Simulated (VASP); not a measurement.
Input of a VASP 6.6.1 run:

Contents of INCAR:

```
SYSTEM = ZrO2
  ALGO = Normal
  EDIFF = 1E-6
  ENCUT = 600
  GGA = PE
  GGA_COMPAT = .FALSE.
  ISIF = 2
  ISMEAR = 0
  LASPH = .TRUE.
  LCHARG = .FALSE.
  LREAL = .FALSE.
  LWAVE = .FALSE.
  NBANDS = 19
  NELM = 120
  PREC = Accurate
  SIGMA = 0.01
```

Contents of KPOINTS:

```
k-points
0
G
  6 6 6
  0 0 0
```

The input POSCAR:

```
ZrO2
1.0
    0.0000000000      2.6465021292      2.5124212162
    2.6465021292      0.0000000000      2.5124212162
    2.6465021292      2.6465021292      0.0000000000
Zr O
1 2
Direct
    0.0000000000      0.0000000000      0.0000000000
    0.2500000000      0.2500000000      0.2500000000
    0.7500000000      0.7500000000      0.7500000000
```

Potentials or basis: VASP PAW PBE potentials, release 64 (Zr_sv, O).

Command:

```bash
$ cat potpaw_PBE.64/Zr_sv/POTCAR potpaw_PBE.64/O/POTCAR > POTCAR
$ mpirun -np 1 vasp_std > vasp.out
```

Q: What does it give for the pressure?

A: -10.5 GPa.

Q: Estimate the band gap on the k mesh.

A: 2.57 eV (least direct gap 3.01 eV).

Stress tensor (GPa, compression positive):
```
-17.34   0.00   0.00
  0.00 -17.34   0.00
  0.00   0.00   3.32
```

Caveat: the cell differs from its parent crystal (epitaxial xy strain +4.0%); the cell stands under tension. A k mesh can miss the band edges.

Timing: the PBE single point behind this (3 atoms in its input) took 15 s of wall time on one MPI rank of AMD EPYC 9R45 (Zen 5). The host was shared with other jobs.
